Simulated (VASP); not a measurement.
# P (P6_3/mmc) in VASP: further runs

The runs below take P through relaxation of shape and atoms at fixed volume, with PBE.

Program: VASP 6.6.1. These are calculated values, not measurements. Logs are shortened: lines on timing, memory, paths and dates and some standing lists are left out, and cuts for length are marked.

### 1 The cell of the first run

Symmetry: P6_3/mmc, No. 194, hexagonal system. Conventional cell: a = 2.147 Å, b = 2.147 Å, c = 3.637 Å, α = 90.00°, β = 90.00°, γ = 120.00°. P (site symmetry -6m2) has 12 P at 2.15 to 2.20 Å within 2.8 Å.

This isn't the form of P at room conditions, which is orthorhombic.

### 2 Relaxation of shape and atoms at fixed volume, PBE

Input file INCAR:

```
PREC = Accurate ; ENCUT = 600
EDIFF = 1E-6 ; ISMEAR = -1
SIGMA = 0.05 ; LREAL = False
LASPH = True ; NELM = 100
ALGO = Normal ; ISIF = 4
LWAVE = False ; LCHARG = False
GGA = PE ; IBRION = 2
NSW = 50 ; EDIFFG = -0.005
```

Input file KPOINTS:

```
Automatic mesh
0
Gamma
  17 17 10
```

Input file POSCAR:

```
P
1.0
    2.1473651896      0.0000000000      0.0000000000
   -1.0736825948      1.8596728054      0.0000000000
    0.0000000000      0.0000000000      3.6365118678
P
2
Direct
    0.3333333333      0.6666666667      0.2500000000
    0.6666666667      0.3333333333      0.7500000000
```

Potentials or basis: VASP PAW PBE potentials, release 64 (P).

Launch:

```
cat potpaw_PBE.64/P/POTCAR > POTCAR
mpirun -np 1 vasp_std > vasp.out
```

OUTCAR:

```text
PREC = Accurate
   ENCUT = 600
   EDIFF = 1E-6
   ISMEAR = -1
   LREAL = False
   LASPH = True
   NELM = 100
   ISIF = 4
   GGA = PE
   IBRION = 2
   NSW = 50
   EDIFFG = -0.005

 ion  position               nearest neighbor table
   1  0.333  0.667  0.250-   2 2.20   2 2.20   2 2.20   2 2.20   2 2.20   2 2.20
   2  0.667  0.333  0.750-   1 2.20   1 2.20   1 2.20   1 2.20   1 2.20   1 2.20

  LATTYP: Found a hexagonal cell.
 ALAT       =     2.1473651896
 C/A-ratio  =     1.6934762123

  Lattice vectors:

 A1 = (   2.1473651896,   0.0000000000,   0.0000000000)
 A2 = (  -1.0736825948,   1.8596728054,   0.0000000000)
 A3 = (   0.0000000000,   0.0000000000,   3.6365118678)

Analysis of symmetry for initial positions (statically):
=====================================================================
 Subroutine PRICEL returns:
 Original cell was already a primitive cell.

 Routine SETGRP: Setting up the symmetry group for a
 hexagonal supercell.

 Subroutine GETGRP returns: Found 24 space group operations
 (whereof 12 operations were pure point group operations)
 out of a pool of 24 trial point group operations.

The static configuration has the point symmetry D_3d.
 The point group associated with its full space group is D_6h.

Analysis of symmetry for dynamics (positions and initial velocities):
=====================================================================
 Subroutine PRICEL returns:
 Original cell was already a primitive cell.

 Routine SETGRP: Setting up the symmetry group for a
 hexagonal supercell.

 Subroutine GETGRP returns: Found 24 space group operations
 (whereof 12 operations were pure point group operations)
 out of a pool of 24 trial point group operations.

The dynamic configuration has the point symmetry D_3d.
 The point group associated with its full space group is D_6h.

 Subroutine INISYM returns: Found 24 space group operations
 (whereof 12 operations are pure point group operations),
 and found     1 'primitive' translations

----------------------------------------------------------------------------------------

                                     Primitive cell

  volume of cell :      14.5220

  direct lattice vectors                    reciprocal lattice vectors
     2.147365190  0.000000000  0.000000000     0.465686975  0.268864501  0.000000000
    -1.073682595  1.859672805  0.000000000     0.000000000  0.537729001  0.000000000
     0.000000000  0.000000000  3.636511868     0.000000000  0.000000000  0.274988790

  length of vectors
     2.147365190  2.147365190  3.636511868     0.537729001  0.537729001  0.274988790

  position of ions in fractional coordinates (direct lattice)
     0.333333333  0.666666667  0.250000000
     0.666666667  0.333333333  0.750000000

  ion indices of the primitive-cell ions
   primitive index   ion index
                 1           1
                 2           2

----------------------------------------------------------------------------------------

 KPOINTS: Automatic mesh

Automatic generation of k-mesh.
 Grid dimensions read from file:
 generate k-points for:   17   17   10

 Generating k-lattice:

  Cartesian coordinates                     Fractional coordinates (reciprocal lattice)
     0.027393351  0.015815559  0.000000000     0.058823529  0.000000000  0.000000000
     0.000000000  0.031631118  0.000000000     0.000000000  0.058823529  0.000000000
     0.000000000  0.000000000  0.027498879     0.000000000  0.000000000  0.100000000

  Length of vectors
     0.031631118  0.031631118  0.027498879

  Shift w.r.t. Gamma in fractional coordinates (k-lattice)
     0.000000000  0.000000000  0.000000000

 Subroutine IBZKPT returns following result:
 ===========================================

 Found    198 irreducible k-points:

 Following reciprocal coordinates:
            Coordinates               Weight
  0.000000  0.000000  0.000000      1.000000
  0.058824 -0.000000  0.000000      6.000000
  0.117647 -0.000000  0.000000      6.000000
  0.176471 -0.000000  0.000000      6.000000
  0.235294 -0.000000  0.000000      6.000000
  0.294118 -0.000000  0.000000      6.000000
[... 16 lines left out ...]
  0.411765  0.117647  0.000000     12.000000
  0.176471  0.176471  0.000000      6.000000
 [... further k-points ...]
   k-points           NKPTS =    198   k-points in BZ     NKDIM =    198   number of bands    NBANDS=      9
   number of dos      NEDOS =    301   number of ions     NIONS =      2
   total plane-waves  NPLWV =   9720
   dimension x,y,z NGX =    18 NGY =   18 NGZ =   30
   dimension x,y,z NGXF=    36 NGYF=   36 NGZF=   60
   ions per type =               2
   NGX,Y,Z   is equivalent  to a cutoff of  13.94, 13.94, 13.71 a.u.
   NGXF,Y,Z  is equivalent  to a cutoff of  27.87, 27.87, 27.43 a.u.
 SYSTEM =  unknown system
   PREC   = accura    normal or accurate (medium, high low for compatibility)
   ISTART =      0    job   : 0-new  1-cont  2-samecut
   ICHARG =      2    charge: 1-file 2-atom 10-const
   ISPIN  =      1    spin polarized calculation?
   LNONCOLLINEAR =      F non collinear calculations
   LSORBIT =      F    spin-orbit coupling
   LASPH  =      T    aspherical Exc in radial PAW
   ENCUT  =  600.0 eV  44.10 Ry    6.64 a.u.   4.29  4.29  7.26*2*pi/ulx,y,z
   NELM   =    100;   NELMIN=  2; NELMDL= -5     # of ELM steps
   EDIFF  = 0.1E-05   stopping-criterion for ELM
   LREAL  =      F    real-space projection
   EDIFFG = -.5E-02   stopping-criterion for IOM
   NSW    =     50    number of steps for IOM
   IBRION =      2    ionic relax: 0-MD 1-quasi-New 2-CG
   NFREE  =      1    steps in history (QN), initial steepest desc. (CG)
   ISIF   =      4    stress and relaxation
   ISYM   =      2    0-nonsym 1-usesym 2-fastsym
   POTIM  = 0.5000    time-step for ionic-motion
   TEBEG  =    0.0;   TEEND  =   0.0 temperature during run
   PSTRESS=    0.0 pullay stress
   NELECT =      10.0000    total number of electrons
   NUPDOWN=      -1.0000    fix difference up-down
   EMIN   =  10.00;   EMAX   =-10.00  energy-range for DOS
   EFERMI =   0.00;   METHOD = LEGACY
   ISMEAR =    -1;   SIGMA  =   0.05  broadening in eV -4-tet -1-fermi 0-gaus
   EFERMI_NEDOS =   21; number of points for ismear=-14 and -15
   IALGO  =     38    algorithm
   IMIX   =      4    mixing-type and parameters
     AMIX     =   0.40;   BMIX     =  1.00
     AMIX_MAG =   1.60;   BMIX_MAG =  1.00
  volume/ion in A,a.u.               =       7.26        49.00
  Fermi-wavevector in a.u.,A,eV,Ry     =   1.445658  2.731898 28.435199  2.089928
  Thomas-Fermi vector in A             =   2.563815
   LORBIT       =      0    0 simple, 1 ext, 2 COOP (PROOUT), +10 PAW based schemes
   GGA     = PE    functional components
   LHFCALC =     F    Hartree Fock is set to
   AEXX    =    0.0000 exact exchange contribution
   IVDW    =     0    specifies the selected vdW correction
   LEPSILON=     F    determine dielectric tensor
   LRPA    =     F    only Hartree local field effects (RPA)
 conjugate gradient relaxation of ions
 non-spin polarized calculation
  energy-cutoff  :      600.00
  volume of cell :       14.52
 maximum number of plane-waves:       511
 NGX is ok and might be reduce to    18

--------------------------------------- Ionic step        1  -------------------------------------------

 number of electron      10.0000001 magnetization

 Free energy of the ion-electron system (eV)
  ---------------------------------------------------
  ext. energy  EPLUGINS =         0.00000000
  ---------------------------------------------------
  free energy    TOTEN  =        -3.06929316 eV

  energy without entropy =       -3.06347921  energy(sigma->0) =       -3.06638619

------------------------ aborting loop because EDIFF is reached ----------------------------------------

  FORCE on cell =-STRESS in cart. coord.  units (eV):
  Direction    XX          YY          ZZ          XY          YZ          ZX
  --------------------------------------------------------------------------------------
  -------------------------------------------------------------------------------------
  Total       22.3795420     22.3795420     19.6509443      0.0000000     -0.0000000     -0.0000000
  in kB     2469.0752065   2469.0752065   2168.0362993      0.0000000     -0.0000000     -0.0000000
  external PRESSURE =    2368.7289041 kB  Pullay stress =       0.0000000 kB

 VOLUME and BASIS-vectors are now :
 -----------------------------------------------------------------------------
  energy-cutoff  :      600.00
  volume of cell :       14.52
      direct lattice vectors                 reciprocal lattice vectors
     2.147365190  0.000000000  0.000000000     0.465686975  0.268864501  0.000000000
    -1.073682595  1.859672805  0.000000000     0.000000000  0.537729001  0.000000000
     0.000000000  0.000000000  3.636511868     0.000000000  0.000000000  0.274988790
[... 109 lines left out ...]
 POSITION                                       TOTAL-FORCE (eV/Angst)
 -----------------------------------------------------------------------------------
     -0.00000      1.25429      0.88822         0.000000     -0.000000      0.000000
      1.08625      0.62715      2.66465         0.000000      0.000000     -0.000000
 -----------------------------------------------------------------------------------
    total drift:                               -0.000000      0.000000     -0.000000

  FREE ENERGIE OF THE ION-ELECTRON SYSTEM (eV)
  ---------------------------------------------------
  free  energy   TOTEN  =        -3.0998263859 eV

  energy  without entropy=       -3.0938826011  energy(sigma->0) =       -3.09685449

--------------------------------------- Ionic step        5  -------------------------------------------

 number of electron       9.9999998 magnetization

 Free energy of the ion-electron system (eV)
  ---------------------------------------------------
  ext. energy  EPLUGINS =         0.00000000
  ---------------------------------------------------
  free energy    TOTEN  =        -3.09985018 eV

  energy without entropy =       -3.09389499  energy(sigma->0) =       -3.09687259

 E-fermi :  22.9804     XC(G=0): -14.7245

 val. band max:       22.9695213288   @ k =   0.2353   0.1176   0.5000
 cond. band min:      23.0033840333   @ k =   0.2941  -0.0000   0.2000
 fundamental gap:      0.0338627046
 Fermi energy:        22.9804245407

 k-point     1 :       0.0000    0.0000    0.0000
  band No.  band energies     occupation
      1      -2.9499      2.00000
      2       7.6314      2.00000
      3       8.4602      2.00000
      4      32.8118      0.00000
      5      32.8118      0.00000
      6      33.5614      0.00000
      7      33.5614      0.00000
      8      35.2180      0.00000
      9      39.0575      0.00000

 k-point     2 :       0.0588   -0.0000    0.0000
  band No.  band energies     occupation
      1      -2.8106      2.00000
      2       7.7609      2.00000
      3       8.5921      2.00000
      4      30.2025      0.00000
      5      31.2541      0.00000
      6      33.4000      0.00000
      7      35.3602      0.00000
      8      36.3422      0.00000
      9      38.6770      0.00000
[... 253 lines left out ...]
 k-point    24 :       0.1765    0.1765    0.0000
  band No.  band energies     occupation
      1       0.7743      2.00000
      2      11.1262      2.00000
      3      11.7931      2.00000
      4      18.7594      2.00000
      5      19.3607      2.00000
      6      27.8121      0.00000
      7      28.9197      0.00000
      8      30.3794      0.00000
      9      30.4332      0.00000

 [... further k-points ...]

------------------------ aborting loop because EDIFF is reached ----------------------------------------

  FORCE on cell =-STRESS in cart. coord.  units (eV):
  Direction    XX          YY          ZZ          XY          YZ          ZX
  --------------------------------------------------------------------------------------
  -------------------------------------------------------------------------------------
  Total       21.4492283     21.4492283     21.4482235     -0.0000000     -0.0000000      0.0000000
  in kB     2366.4361753   2366.4361753   2366.3253186     -0.0000000     -0.0000000      0.0000000
  external PRESSURE =    2366.3992231 kB  Pullay stress =       0.0000000 kB

 VOLUME and BASIS-vectors are now :
 -----------------------------------------------------------------------------
  energy-cutoff  :      600.00
  volume of cell :       14.52
      direct lattice vectors                 reciprocal lattice vectors
     2.171831030  0.000000000 -0.000000000     0.460440976  0.265835722  0.000000000
    -1.085915515  1.880860845  0.000000000     0.000000000  0.531671443  0.000000000
     0.000000000 -0.000000000  3.555042187     0.000000000  0.000000000  0.281290614

 POSITION                                       TOTAL-FORCE (eV/Angst)
 -----------------------------------------------------------------------------------
     -0.00000      1.25391      0.88876         0.000000      0.000000      0.000000
      1.08592      0.62695      2.66628        -0.000000     -0.000000     -0.000000
 -----------------------------------------------------------------------------------
    total drift:                               -0.000000      0.000000     -0.000000

  FREE ENERGIE OF THE ION-ELECTRON SYSTEM (eV)
  ---------------------------------------------------
  free  energy   TOTEN  =        -3.0998501764 eV

  energy  without entropy=       -3.0938949950  energy(sigma->0) =       -3.09687259

 reached required accuracy - stopping structural energy minimisation
```

It took 59 s on 1 thread of Intel Xeon Platinum 8259CL at 2.50GHz (Skylake/Cascade Lake), shared host; peak memory 0.14 GiB.

Results:

| Quantity | Value |
| --- | --- |
| Free energy | -3.0999 eV |
| Energy gained by relaxing | 15.3 meV/atom |
| Ionic steps | 5 |
| Pressure after relaxing | 236.6 GPa |
| Band gap on the k mesh | zero (bands 5 and 6 overlap by 19.77 eV) |

Step by step:
| step | energy change (eV) | largest force (eV/Å) | pressure (GPa) | volume (Å³) |
| --- | --- | --- | --- | --- |
| 1 | 0.0000 | 0.0000 | 236.87 | 14.52 |
| 2 | -0.0048 | 0.0000 | 237.18 | 14.52 |
| 3 | -0.0305 | 0.0000 | 236.62 | 14.52 |
| 4 | -0.0305 | 0.0000 | 236.65 | 14.52 |
| 5 | -0.0306 | 0.0000 | 236.64 | 14.52 |

Final structure:
```
P
1.0
     2.17183    0.00000    0.00000
    -1.08592    1.88086    0.00000
     0.00000    0.00000    3.55504
P
2
Cartesian
  0.0000 1.2539 0.8888
  1.0859 0.6270 2.6663
```

Levels at points of the mesh, in eV from the Fermi level:
```
           k point  band 2  band 3  band 4  band 5  band 6  band 7  band 8  band 9
(0.00, 0.00, 0.00)  -15.35  -14.52    9.83    9.83   10.58   10.58   12.24   16.08
(0.00, 0.00, 0.50)  -23.13   -1.90   -1.90   11.78   11.78   11.78   11.78   13.42
```

(Continued in part 2 of 2.)

The gap in the log of VASP goes by the Fermi energy; the results here count the filled bands.